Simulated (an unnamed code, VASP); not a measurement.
## Ti3Si: VASP beside the unnamed code

INCAR

```
SYSTEM = Ti3Si
PREC = Accurate ; ENCUT = 600
EDIFF = 1E-6 ; ISMEAR = -1
SIGMA = 0.15 ; LREAL = .False.
LASPH = .True. ; NELM = 80
ALGO = Fast ; ISIF = 3
LWAVE = .False. ; LCHARG = .False.
GGA = CA ; IBRION = 2
NSW = 80 ; EDIFFG = -0.001
```

The input KPOINTS:

```
regular mesh
0
Gamma
  6 6 8
  0 0 0
```

File POSCAR:

```
Ti3Si
1.0
    5.5201186572      0.0000000000      0.0000000000
   -2.7600593286      4.7805629890      0.0000000000
    0.0000000000      0.0000000000      4.4384115296
Ti Si
6 2
Direct
    0.3432107320      0.1716053660      0.7500000000
    0.8283946340      0.1716053660      0.7500000000
    0.8283946340      0.6567892680      0.7500000000
    0.6567892680      0.8283946340      0.2500000000
    0.1716053660      0.8283946340      0.2500000000
    0.1716053660      0.3432107320      0.2500000000
    0.3333333333      0.6666666667      0.7500000000
    0.6666666667      0.3333333333      0.2500000000
```

Input for the unnamed code:

```yaml
crystal:
  lattice:
    - [5.5201186611, 0.0, 0.0]
    - [-2.7600593306, 4.7805629924, 0.0]
    - [0.0, 0.0, 4.4384115252]
  atoms:
    - { symbol: Ti, position: [0.3432107312, 0.1716053656, 0.75] }
    - { symbol: Ti, position: [0.8283946344, 0.1716053656, 0.75] }
    - { symbol: Ti, position: [0.8283946344, 0.6567892688, 0.75] }
    - { symbol: Ti, position: [0.6567892688, 0.8283946344, 0.25] }
    - { symbol: Ti, position: [0.1716053656, 0.8283946344, 0.25] }
    - { symbol: Ti, position: [0.1716053656, 0.3432107312, 0.25] }
    - { symbol: Si, position: [0.3333333333, 0.6666666667, 0.75] }
    - { symbol: Si, position: [0.6666666667, 0.3333333333, 0.25] }
basis:
  ecutwfc: 420
kpoints:
  mp_grid: { grid: [6, 6, 8] }
hamiltonian:
  xc: lda
scf:
  occupations: { method: fermi_dirac, width: 0.15 }
output:
  forces: true
  stress: true
  eigenvalues: true
relax:
  adjacent_minimum: "off"
  f_tol: 0.001
  max_steps: 60
  cell: { stress_tol: 0.01 }
```

Alike in both runs: task relaxation of cell and atoms; functional LDA; k mesh 6 × 6 × 8; occupations fermi-dirac, width 0.15 eV; no spin polarisation.

|  | VASP | unnamed code |
| --- | --- | --- |
| version | VASP 6.6.1 | unnamed code |
| potentials or method | VASP PAW LDA potentials, release 64 (Ti_sv, Si) | scalar-relativistic, plane waves, PAW |
| plane-wave cutoff (eV) | 600 | 420 |
| valence electrons in the cell | 80 | 80 |

|  | VASP | unnamed code | unnamed code less VASP |
| --- | --- | --- | --- |
| gap on the k mesh at the Fermi level, each at its own relaxed structure (eV) | none | none | - |
| relaxed volume (Å³/atom) | 14.67 | 14.66 | -0.006 |
| relaxed length of the cell vector where the two differ most in proportion (Å) | 4.454 | 4.452 | -0.0017 |

LDA's correlation is that of Perdew and Zunger in VASP and of Perdew and Wang (1992) in the unnamed code. A gap of «none» marks a metal or a gap that the smearing closes.

Run times:

|  | VASP | unnamed code |
| --- | --- | --- |
| wall time | not given | 39 s |
| run on | 1 core | 2 threads |
| processor | Intel Xeon 6975P-C (Granite Rapids) | AMD EPYC 7R43 (Zen 3) |
| launch command | `mpirun -np 1 vasp_std > vasp.out` | `dft run input.yaml --threads 2 --pin off --max-ram 6144MiB --backend cpu --events-out ev --progress --plain --runs-dir out` |

Each run was timed once on a shared host, so it is rough. The unnamed code's time covers its whole relaxation, of 6 steps. The unnamed code was a development build.
